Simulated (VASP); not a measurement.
# Al36C (a cell with a defect) in VASP: single point with PBE

Aim: the single point of Al36C (a cell with a defect) with PBE.

Program: VASP 6.6.1. These are calculated values, not measurements. Logs are shortened: lines on timing, memory, paths and dates and some standing lists are left out, and cuts for length are marked.

### 1 The cell of the first run

The cell holds a defect, 37 atoms: a = 8.568 Å, b = 8.568 Å, c = 11.424 Å, α = 60.00°, β = 60.00°, γ = 60.00°.

### 2 Single point, PBE

Contents of INCAR:

```
  ALGO = Normal
  EDIFF = 1E-7
  ENCUT = 520
  GGA = PE
  ISIF = 2
  ISMEAR = 1
  LASPH = T
  LCHARG = F
  LREAL = Auto
  LWAVE = F
  NBANDS = 80
  NELM = 100
  PREC = Accurate
  SIGMA = 0.1
```

Contents of KPOINTS:

```
k-points
0
Gamma
  2 2 2
```

Contents of POSCAR:

```
Al36C
1.0
    0.0000000000      6.0583944000      6.0583944000
    6.0583944000      0.0000000000      6.0583944000
    8.0778592000      8.0778592000      0.0000000000
Al C
36 1
Direct
   -0.0088132262      0.0046036950     -0.0010401271
   -0.0022331824      0.0036049981      0.2426728978
    0.0016617439      0.0049682305      0.5040578697
   -0.0060583708      0.0067564106      0.7526268841
   -0.0044957456      0.3363277241     -0.0017057737
   -0.0069836985      0.3362902554      0.2527658566
   -0.0000706458      0.3413518275      0.5003517516
   -0.0008054939      0.3391707215      0.7467114554
   -0.0088217268      0.6676013863      0.0050552379
   -0.0086679732      0.6681702664      0.2500533805
    0.0350476522      0.6693871729      0.4862966044
   -0.0001230524      0.6677124718      0.7505500343
    0.3301014870     -0.0004804903     -0.0024395077
    0.3267388799      0.0123171248      0.2454962325
    0.3304305345      0.0019575319      0.5055729988
    0.3311849423      0.0005886048      0.7507793649
    0.3282207906      0.3350466916      0.0002595985
    0.3289652948      0.3260922564      0.2521387721
    0.3427982503      0.3176384489      0.5024577551
    0.3326528230      0.3256100329      0.7569467168
    0.3302632460      0.6698548711     -0.0080731786
    0.3418548485      0.6471996112      0.2257024361
    0.3472805435      0.6462440775      0.5315672623
    0.3280438461      0.6701737675      0.7588262989
    0.6591565746     -0.0001426946      0.0035074268
    0.6605032185     -0.0019361565      0.2501369422
    0.6800637641     -0.0077488352      0.4976860082
    0.6667396893      0.0003190614      0.7517314736
    0.6597943673      0.3330076200      0.0007606595
    0.6693958386      0.3239544788      0.2470992562
    0.6723143511      0.3262505492      0.5062046018
    0.6646084316      0.3385524059      0.7509047694
    0.6681730724      0.6649283183     -0.0032727731
    0.6375718128      0.6654206105      0.2610415022
    0.6751986962      0.6666888508      0.5008725579
    0.6721677777      0.6661136984      0.7463895261
    0.2871155103      0.7594200206      0.3580792792
```

Potentials or basis: VASP PAW PBE potentials, release 64 (Al, C).

Started as:

```bash
$ cat potpaw_PBE.64/Al/POTCAR potpaw_PBE.64/C/POTCAR > POTCAR
$ mpirun -np 1 vasp_std > vasp.out
```

OUTCAR:

```text
EDIFF = 1E-7
   ENCUT = 520
   GGA = PE
   ISIF = 2
   ISMEAR = 1
   LASPH = T
   LREAL = Auto
   NELM = 100
   PREC = Accurate

 ion  position               nearest neighbor table
   1  0.991  0.005  0.999-   4 2.79   2 2.81  29 2.83  25 2.84  26 2.85   9 2.85   5 2.86  13 2.87
                            16 2.87   8 2.87  10 2.88  21 2.89
   2  0.998  0.004  0.243-  30 2.78   1 2.81  27 2.82   5 2.82  13 2.82  11 2.84  10 2.86  26 2.87
                            14 2.87   6 2.89   3 3.01  22 3.01
   3  0.002  0.005  0.504-  31 2.79  15 2.81   4 2.81  11 2.84  27 2.85  28 2.85  12 2.85   7 2.85
                             6 2.86  14 2.87   2 3.01  23 3.03
   4  0.994  0.007  0.753-   1 2.79   3 2.81  32 2.83  28 2.84   8 2.84  15 2.85  16 2.85  25 2.87
                            24 2.87   7 2.87  12 2.89   9 2.90
   5  0.996  0.336  0.998-  33 2.81  30 2.82   2 2.82  20 2.82  12 2.84   8 2.85  17 2.86   1 2.86
                             9 2.86  13 2.88  29 2.88   6 2.90
   6  0.993  0.336  0.253-  14 2.82  10 2.82  31 2.82  18 2.83   9 2.83   3 2.86  30 2.86  17 2.88
                             7 2.88   2 2.89   5 2.90  34 2.94
   7  1.000  0.341  0.500-  35 2.78   8 2.80  18 2.83  10 2.83  31 2.84  19 2.85   3 2.85  32 2.87
                            15 2.87   4 2.87   6 2.88  11 2.89
   8  0.999  0.339  0.747-  36 2.80   7 2.80   4 2.84  12 2.84  32 2.85   5 2.85  20 2.86  19 2.87
                            16 2.87   1 2.87  29 2.91  11 2.91
   9  0.991  0.668  0.005-  10 2.80  33 2.83   6 2.83  21 2.84  25 2.85  24 2.85   1 2.85   5 2.86
[... 40 lines left out ...]
                            26 2.86   5 2.88  36 2.88   8 2.91
  30  0.669  0.324  0.247-   2 2.78  22 2.80  26 2.81  29 2.82   5 2.82  27 2.85  19 2.86   6 2.86
                            34 2.88  18 2.88  33 2.89  31 2.98
  31  0.672  0.326  0.506-  23 2.78   3 2.79  28 2.80  32 2.82   6 2.82   7 2.84  34 2.86  27 2.88
                            19 2.88  20 2.89  35 2.90  30 2.98
  32  0.665  0.339  0.751-  29 2.81  36 2.81  31 2.82   4 2.83  35 2.83   8 2.85  24 2.86  17 2.87
                            20 2.87   7 2.87  28 2.88  25 2.89
  33  0.668  0.665  0.997-  22 2.72   5 2.81  12 2.83   9 2.83  28 2.84  36 2.84  29 2.86  25 2.87
                            13 2.88  30 2.89  34 2.90  21 2.90
  34  0.638  0.665  0.261-  37 2.46  23 2.82  14 2.83  22 2.84  31 2.86  30 2.88  26 2.89  33 2.90
                            25 2.91  35 2.92   6 2.94   9 2.98  10 2.98
  35  0.675  0.667  0.501-  23 2.74   7 2.78  36 2.79  10 2.79  27 2.79  32 2.83  26 2.86  31 2.90
                            15 2.91  34 2.92  24 2.96  11 3.01
  36  0.672  0.666  0.746-  35 2.79   8 2.80  32 2.81  27 2.82  33 2.84  12 2.84  24 2.86  21 2.87
                            28 2.87  29 2.88  16 2.89  11 3.04
  37  0.287  0.759  0.358-  22 1.93  23 1.93  14 1.99  11 2.19  34 2.46

  LATTYP: Found a base centered monoclinic cell.
 ALAT       =    14.8399749405
 B/A-ratio  =     0.5773502692
 C/A-ratio  =     0.7698003589
 COS(beta)  =    -0.5773502692

  Lattice vectors:

 A1 = (   0.0000000000,  -6.0583944000,  -6.0583944000)
 A2 = (  -6.0583944000,   0.0000000000,  -6.0583944000)
 A3 = (   8.0778592000,   8.0778592000,   0.0000000000)

Analysis of symmetry for initial positions (statically):
=====================================================================
 Subroutine PRICEL returns:
 Original cell was already a primitive cell.

 Routine SETGRP: Setting up the symmetry group for a
 base centered monoclinic supercell.

 Subroutine GETGRP returns: Found  1 space group operations
 (whereof  1 operations were pure point group operations)
 out of a pool of  4 trial point group operations.

The static configuration has the point symmetry C_1 .

Analysis of symmetry for dynamics (positions and initial velocities):
=====================================================================
 Subroutine PRICEL returns:
 Original cell was already a primitive cell.

 Routine SETGRP: Setting up the symmetry group for a
 base centered monoclinic supercell.

 Subroutine GETGRP returns: Found  1 space group operations
 (whereof  1 operations were pure point group operations)
 out of a pool of  4 trial point group operations.

The dynamic configuration has the point symmetry C_1 .

 Subroutine INISYM returns: Found  1 space group operations
 (whereof  1 operations are pure point group operations),
 and found     1 'primitive' translations

----------------------------------------------------------------------------------------

                                     Primitive cell

  volume of cell :     592.9818

[... 94 lines left out ...]

 Generating k-lattice:

  Cartesian coordinates                     Fractional coordinates (reciprocal lattice)
    -0.041265059  0.041265059  0.041265059     0.500000000  0.000000000  0.000000000
     0.041265059 -0.041265059  0.041265059     0.000000000  0.500000000  0.000000000
     0.030948794  0.030948794 -0.030948794     0.000000000  0.000000000  0.500000000

  Length of vectors
     0.071473178  0.071473178  0.053604884

  Shift w.r.t. Gamma in fractional coordinates (k-lattice)
     0.000000000  0.000000000  0.000000000

 Subroutine IBZKPT returns following result:
 ===========================================

 Found      8 irreducible k-points:

 Following reciprocal coordinates:
            Coordinates               Weight
  0.000000  0.000000  0.000000      1.000000
  0.500000  0.000000  0.000000      1.000000
  0.000000  0.500000  0.000000      1.000000
  0.500000  0.500000  0.000000      1.000000
  0.000000  0.000000  0.500000      1.000000
  0.500000  0.000000  0.500000      1.000000
  0.000000  0.500000  0.500000      1.000000
  0.500000  0.500000  0.500000      1.000000
   k-points           NKPTS =      8   k-points in BZ     NKDIM =      8   number of bands    NBANDS=     80
   number of dos      NEDOS =    301   number of ions     NIONS =     37
   total plane-waves  NPLWV = 368640
   dimension x,y,z NGX =    64 NGY =   64 NGZ =   90
   dimension x,y,z NGXF=   128 NGYF=  128 NGZF=  180
   ions per type =              36   1
   NGX,Y,Z   is equivalent  to a cutoff of  12.42, 12.42, 13.10 a.u.
   NGXF,Y,Z  is equivalent  to a cutoff of  24.84, 24.84, 26.19 a.u.
 SYSTEM =  unknown system
   PREC   = accura    normal or accurate (medium, high low for compatibility)
   ISTART =      0    job   : 0-new  1-cont  2-samecut
   ICHARG =      2    charge: 1-file 2-atom 10-const
   ISPIN  =      1    spin polarized calculation?
   LNONCOLLINEAR =      F non collinear calculations
   LSORBIT =      F    spin-orbit coupling
   LASPH  =      T    aspherical Exc in radial PAW
   ENCUT  =  520.0 eV  38.22 Ry    6.18 a.u.  15.93 15.93 21.24*2*pi/ulx,y,z
   NELM   =    100;   NELMIN=  2; NELMDL= -5     # of ELM steps
   EDIFF  = 0.1E-06   stopping-criterion for ELM
   LREAL  =      T    real-space projection
   EDIFFG = 0.1E-05   stopping-criterion for IOM
   NSW    =      0    number of steps for IOM
   IBRION =     -1    ionic relax: 0-MD 1-quasi-New 2-CG
   NFREE  =      0    steps in history (QN), initial steepest desc. (CG)
   ISIF   =      2    stress and relaxation
   ISYM   =      2    0-nonsym 1-usesym 2-fastsym
   POTIM  = 0.5000    time-step for ionic-motion
   TEBEG  =    0.0;   TEEND  =   0.0 temperature during run
   PSTRESS=    0.0 pullay stress
   NELECT =     112.0000    total number of electrons
   NUPDOWN=      -1.0000    fix difference up-down
   EMIN   =  10.00;   EMAX   =-10.00  energy-range for DOS
   EFERMI =   0.00;   METHOD = LEGACY
   ISMEAR =     1;   SIGMA  =   0.10  broadening in eV -4-tet -1-fermi 0-gaus
   EFERMI_NEDOS =   21; number of points for ismear=-14 and -15
   IALGO  =     38    algorithm
   IMIX   =      4    mixing-type and parameters
     AMIX     =   0.40;   BMIX     =  1.00
     AMIX_MAG =   1.60;   BMIX_MAG =  1.00
  volume/ion in A,a.u.               =      16.03       108.15
  Fermi-wavevector in a.u.,A,eV,Ry     =   0.939291  1.775004 12.003992  0.882268
  Thomas-Fermi vector in A             =   2.066589
   LORBIT       =      0    0 simple, 1 ext, 2 COOP (PROOUT), +10 PAW based schemes
   GGA     = PE    functional components
   LHFCALC =     F    Hartree Fock is set to
   AEXX    =    0.0000 exact exchange contribution
   IVDW    =     0    specifies the selected vdW correction
   LEPSILON=     F    determine dielectric tensor
   LRPA    =     F    only Hartree local field effects (RPA)
 non-spin polarized calculation
 Methfessel and Paxton  Order N= 1 SIGMA  =   0.10
  energy-cutoff  :      520.00
  volume of cell :      592.98
 maximum number of plane-waves:     15989
 NGX is ok and might be reduce to    64

 number of electron     112.0000000 magnetization

 Free energy of the ion-electron system (eV)
  ---------------------------------------------------
  ext. energy  EPLUGINS =         0.00000000
  ---------------------------------------------------
  free energy    TOTEN  =      -143.15826987 eV

  energy without entropy =     -143.14334316  energy(sigma->0) =     -143.15329430

 E-fermi :   8.2642     XC(G=0): -10.2626

 val. band max:        8.2615809471   @ k =   0.5000   0.0000   0.5000
 cond. band min:       8.2849378996   @ k =   0.0000   0.0000   0.5000
 fundamental gap:      0.0233569526
 Fermi energy:         8.2642436788

 k-point     1 :       0.0000    0.0000    0.0000
  band No.  band energies     occupation
      1      -4.3219      2.00000
      2      -2.6885      2.00000
      3      -1.4557      2.00000
      4      -1.1248      2.00000
      5      -0.5039      2.00000
      6      -0.3248      2.00000
[... 557 lines left out ...]
     67       9.8303     -0.00000
     68       9.9341     -0.00000
 [bands above 68 left out]

------------------------ aborting loop because EDIFF is reached ----------------------------------------

  FORCE on cell =-STRESS in cart. coord.  units (eV):
  Direction    XX          YY          ZZ          XY          YZ          ZX
  --------------------------------------------------------------------------------------
  -------------------------------------------------------------------------------------
  Total        8.3402307      9.0279252      0.8748785      7.4601158     -1.8305230      1.8081782
  in kB       22.5344669     24.3925483      2.3638341     20.1564846     -4.9458895      4.8855161
  external PRESSURE =      16.4302831 kB  Pullay stress =       0.0000000 kB

 VOLUME and BASIS-vectors are now :
 -----------------------------------------------------------------------------
  energy-cutoff  :      520.00
  volume of cell :      592.98
      direct lattice vectors                 reciprocal lattice vectors
     0.000000000  6.058394400  6.058394400    -0.082530117  0.082530117  0.082530117
     6.058394400  0.000000000  6.058394400     0.082530117 -0.082530117  0.082530117
     8.077859200  8.077859200  0.000000000     0.061897588  0.061897588 -0.061897588

 POSITION                                       TOTAL-FORCE (eV/Angst)
 -----------------------------------------------------------------------------------
      8.09735     14.07446      6.03289         0.000313     -0.003629     -0.001446
      1.98212      8.00514      6.06671         0.001241     -0.000731     -0.005729
      4.10181      4.08178      0.04017         0.007354      0.000535     -0.004533
      6.12055     12.10130      6.06262         0.001305      0.002391     -0.001043
     10.10169     14.09524      8.06876        -0.004342     -0.006596     -0.001219
      4.07919      8.05789      8.05346        -0.002757      0.003790     -0.001510
[... 29 lines left out ...]
     10.06481     10.10149      8.10784         0.005610     -0.001215     -0.006054
      7.49338      4.63197      6.34032        -0.084394      0.089896      0.113674
 -----------------------------------------------------------------------------------
    total drift:                                0.013826      0.001446      0.016699

  FREE ENERGIE OF THE ION-ELECTRON SYSTEM (eV)
  ---------------------------------------------------
  free  energy   TOTEN  =      -143.1582698672 eV

  energy  without entropy=     -143.1433431619  energy(sigma->0) =     -143.15329430
```

It took 11 min on 1 thread of Intel Xeon Platinum 8559C (Emerald Rapids), shared host; peak memory 0.81 GiB.

Results:

* Free energy: -143.1583 eV
* Pressure: 1.6 GPa
* Largest force: 0.168 eV/Å
* Band gap on the k mesh: zero (bands 56 and 57 overlap by 0.78 eV)

Forces in eV/Å, atoms in the order of the input:
```
Al   0.000 -0.004 -0.001
Al   0.001 -0.001 -0.006
Al   0.007  0.001 -0.005
Al   0.001  0.002 -0.001
Al  -0.004 -0.007 -0.001
Al  -0.003  0.004 -0.002
Al   0.005  0.003 -0.007
Al   0.003  0.000 -0.009
Al  -0.001 -0.005  0.002
Al   0.006  0.003  0.001
Al   0.006 -0.008 -0.016
Al   0.001 -0.005 -0.006
Al   0.004 -0.005 -0.005
Al   0.014 -0.013  0.006
Al   0.005 -0.004 -0.005
Al   0.004 -0.004 -0.003
Al   0.000  0.000  0.002
Al   0.006  0.002 -0.001
Al   0.009 -0.008 -0.011
Al   0.002 -0.005 -0.006
Al   0.005 -0.001  0.000
Al   0.000  0.001 -0.020
Al   0.001 -0.010 -0.019
Al   0.000 -0.007  0.001
Al   0.000 -0.004  0.008
Al   0.001 -0.003  0.008
Al   0.002 -0.006 -0.006
Al   0.003 -0.001 -0.006
Al  -0.005 -0.003  0.000
Al  -0.001 -0.003 -0.003
Al   0.005 -0.001 -0.004
Al   0.007  0.006 -0.004
Al  -0.003 -0.005 -0.003
Al  -0.009  0.006  0.020
Al   0.008 -0.003 -0.007
Al   0.006 -0.001 -0.006
C   -0.084  0.090  0.114
```

Caveat: the k points lie up to 0.45 Å⁻¹ apart, too coarse for converged energies and pressures of a metal.

The gap in the log of VASP goes by the Fermi energy; the results here count the filled bands.